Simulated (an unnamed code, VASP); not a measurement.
## One calculation of PbS, two programs

The input POSCAR:

```
PbS
1.0
    3.6351320118      0.0000000000      0.0000000000
    0.0000000000      3.6351320118      0.0000000000
    0.0000000000      0.0000000000      3.6351320118
Pb S
1 1
Direct
    0.0000000000      0.0000000000      0.0000000000
    0.5000000000      0.5000000000      0.5000000000
```

The input INCAR.step1:

```
SYSTEM = PbS
ALGO = Normal
EDIFF = 1E-4
ENCUT = 520
GGA = PE
ISMEAR = -1
LASPH = .True.
LCHARG = .False.
LREAL = .False.
LWAVE = .True.
NBANDS = 17
NELM = 80
PREC = Accurate
SIGMA = 0.02
```

Contents of INCAR.step2:

```
SYSTEM = PbS
ALGO = Normal
BPARAM = 11.95
CPARAM = 0.0093
EDIFF = 1E-7
ENCUT = 520
ISIF = 2
ISMEAR = -1
ISTART = 1
IVDW_NL = 2
LASPH = .True.
LCHARG = .True.
LELF = .True.
LMIXTAU = .True.
LREAL = .False.
LUSE_VDW = .True.
LVHAR = .True.
LWAVE = .False.
METAGGA = R2SCAN
NBANDS = 17
NELM = 80
PREC = Accurate
SIGMA = 0.02
```

Contents of KPOINTS:

```
k-points
0
Gamma
  6 6 6
  0 0 0
```

Input for the unnamed code:

```yaml
crystal:
  lattice:
    - [3.6351320118, 0.0, 0.0]
    - [0.0, 3.6351320118, 0.0]
    - [0.0, 0.0, 3.6351320118]
  atoms:
    - { symbol: Pb, position: [0.0, 0.0, 0.0] }
    - { symbol: S, position: [0.5, 0.5, 0.5] }
kpoints:
  mp_grid: { grid: [6, 6, 6] }
hamiltonian:
  xc: r2scan
  dispersion: rvv10
scf:
  occupations: { method: fermi_dirac, width: 0.02 }
  n_extra_bands: 4
output:
  forces: true
  stress: true
  eigenvalues: true
```

Alike in both runs: task single point; functional r2SCAN; dispersion rVV10; k mesh 6 × 6 × 6; occupations fermi-dirac, width 0.02 eV; no spin polarisation.

|  | VASP | unnamed code |
| --- | --- | --- |
| version | VASP 6.6.1 | unnamed code |
| potentials or method | VASP PAW PBE potentials, release 64 (Pb_d, S) | plane waves |
| plane-wave cutoff (eV) | 520 | 500 |
| valence electrons in the cell | 20 | 20 |

|  | VASP | unnamed code | unnamed code less VASP |
| --- | --- | --- | --- |
| pressure (GPa) | -1.0 | -1.1 | -0.15 |

VASP's potentials were made for PBE, not for r2SCAN.

Spin-orbit coupling is off throughout.

Cost of the runs:

|  | unnamed code | VASP |
| --- | --- | --- |
| wall time | 2.4 s | not given |
| run on | 4 threads | 1 core |
| processor | Arm Neoverse N1 | Intel Xeon Platinum 8488C (Sapphire Rapids) |
| launch command | `dft run input.yaml --threads 4 --pin off --max-ram 3686MiB --backend cpu --events-out ev --progress --plain --runs-dir out` | `mpirun -np 1 vasp_std > vasp.out` |

Each run was timed once on a shared host, so it is rough. A run may also have computed things that aren't shown. The unnamed code was a development build. These times show the scale of the cost.
